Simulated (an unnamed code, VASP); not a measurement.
W: VASP beside the unnamed code

File INCAR:

```
SYSTEM = W
ALGO = Normal
EDIFF = 1E-6
ENCUT = 500
GGA = PE
GGA_COMPAT = .False.
ISIF = 2
ISMEAR = 0
LASPH = .True.
LCHARG = .False.
LMAXMIX = 4
LORBIT = 11
LORBMOM = .True.
LREAL = .False.
LSORBIT = .True.
LWAVE = .False.
MAGMOM = 0 0 0
NBANDS = 25
NELM = 200
PREC = Accurate
SIGMA = 0.1
```

The input KPOINTS:

```
k-points
0
Gamma
  18 18 18
  0 0 0
```

POSCAR

```
W
1.0
   -1.6081064233      1.6081064233      1.6081064233
    1.6081064233     -1.6081064233      1.6081064233
    1.6081064233      1.6081064233     -1.6081064233
W
1
Direct
    0.0000000000      0.0000000000      0.0000000000
```

Input for the unnamed code:

```yaml
crystal:
  lattice:
    - [-1.6081064233, 1.6081064233, 1.6081064233]
    - [1.6081064233, -1.6081064233, 1.6081064233]
    - [1.6081064233, 1.6081064233, -1.6081064233]
  atoms:
    - { symbol: W, position: [0.0, 0.0, 0.0] }
basis:
  ecutwfc: 420
kpoints:
  mp_grid: { grid: [18, 18, 18] }
hamiltonian:
  xc: pbe
scf:
  occupations: { method: gaussian, width: 0.1 }
output:
  forces: true
  stress: true
  eigenvalues: true
  write_density: true
  write_potential: true
  elf: true
  volumetric_format: npy
magnetization:
  noncollinear: true
  spin_orbit: true
```

Alike in both runs: task single point; functional PBE; k mesh 18 × 18 × 18; occupations gaussian, width 0.1 eV; non-collinear spin, spin-orbit coupling.

|  | VASP | unnamed code |
| --- | --- | --- |
| version | VASP 6.6.1 | unnamed code |
| potentials or method | VASP PAW PBE potentials, release 64 (W_sv) | plane waves, PAW |
| plane-wave cutoff (eV) | 500 | 420 |
| valence electrons in the cell | 14 | 14 |

|  | VASP | unnamed code | unnamed code less VASP |
| --- | --- | --- | --- |
| pressure (GPa) | -7.3 | -8.3 | -1.01 |

Cost of the runs:

|  | VASP | unnamed code |
| --- | --- | --- |
| wall time | not given | 15 s |
| run on | 1 core | 1 thread |
| processor | virtual AMD Turin | Intel Xeon at 2.3 GHz |
| launch command | `mpirun -np 1 vasp_ncl > vasp.out` | `dft run input.yaml --threads 1 --pin off --max-ram 3072MiB --backend cpu --events-out ev --progress --plain --runs-dir out` |

Each run was timed once on a host shared with other jobs, which can slow it. A time includes anything else that the run computed. The unnamed code was a development build.
